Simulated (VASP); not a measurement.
A run of VASP 6.6.1:

The input INCAR:

```
SYSTEM = Br
  ALGO = Normal
  EDIFF = 1E-6
  ENCUT = 500
  GGA = PE
  GGA_COMPAT = .FALSE.
  ISIF = 2
  ISMEAR = -1
  LASPH = .TRUE.
  LCHARG = .FALSE.
  LREAL = .FALSE.
  LWAVE = .FALSE.
  NBANDS = 18
  NELM = 120
  PREC = Accurate
  SIGMA = 0.1
```

KPOINTS

```
k-points
0
G
  8 8 11
  0 0 0
```

Contents of POSCAR:

```
Br
1.0
    5.2156187412      0.0000000000      0.0000000000
   -2.6078093706      4.5168583263      0.0000000000
    0.0000000000      0.0000000000      2.4954397001
Br
3
Direct
    0.0000000000      0.0000000000      0.0000000000
    0.3333333333      0.6666666667      0.5000000000
    0.6666666667      0.3333333333      0.5000000000
```

Potentials or basis: VASP PAW PBE potentials, release 64 (Br).

Command:

```console
$ cat potpaw_PBE.64/Br/POTCAR > POTCAR
$ mpirun -np 1 vasp_std > vasp.out
```

Hardware: 1 thread of Intel Xeon 8481C, on a shared host.

How long does it take, and how much memory?

Run time: 33 s on 1 thread of Intel Xeon 8481C, on a shared host, peak memory 0.19 GiB. Counts: scf iterations 12, k points 60.
